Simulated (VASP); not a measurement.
A run of VASP 6.6.1 is set up as follows.

File INCAR:

```
ALGO = Normal ; EDIFF = 1E-6
ENCUT = 400 ; GGA = CA
GGA_COMPAT = False ; ISIF = 2
ISMEAR = 0 ; LASPH = True
LCHARG = False ; LREAL = False
LWAVE = False ; NBANDS = 12
NELM = 120 ; PREC = Accurate
SIGMA = 0.1
```

File KPOINTS:

```
k-points
0
Gamma
  8 8 8
```

POSCAR

```
Ag
1.0
    4.4164950000      0.0000000000      0.0000000000
    0.0000000000      4.4164950000      0.0000000000
    0.0000000000      0.0000000000      4.4164950000
Ag
1
Direct
    0.0000000000      0.0000000000      0.0000000000
```

Potentials or basis: VASP PAW LDA potentials, release 64 (Ag).

The run is started by

```console
$ cat potpaw_LDA.64/Ag/POTCAR > POTCAR
$ mpirun -np 1 vasp_std > vasp.out
```

Q: Estimate the band gap on the k mesh.

A: Zero (an odd number of electrons rules out a gap without spin polarisation).

Q: Predict the pressure.

A: -2.1 GPa.

Run time: the LDA single point behind this took 12 s of wall time on one MPI rank of Intel Xeon 8481C. The host was shared with other jobs, which can slow a run.
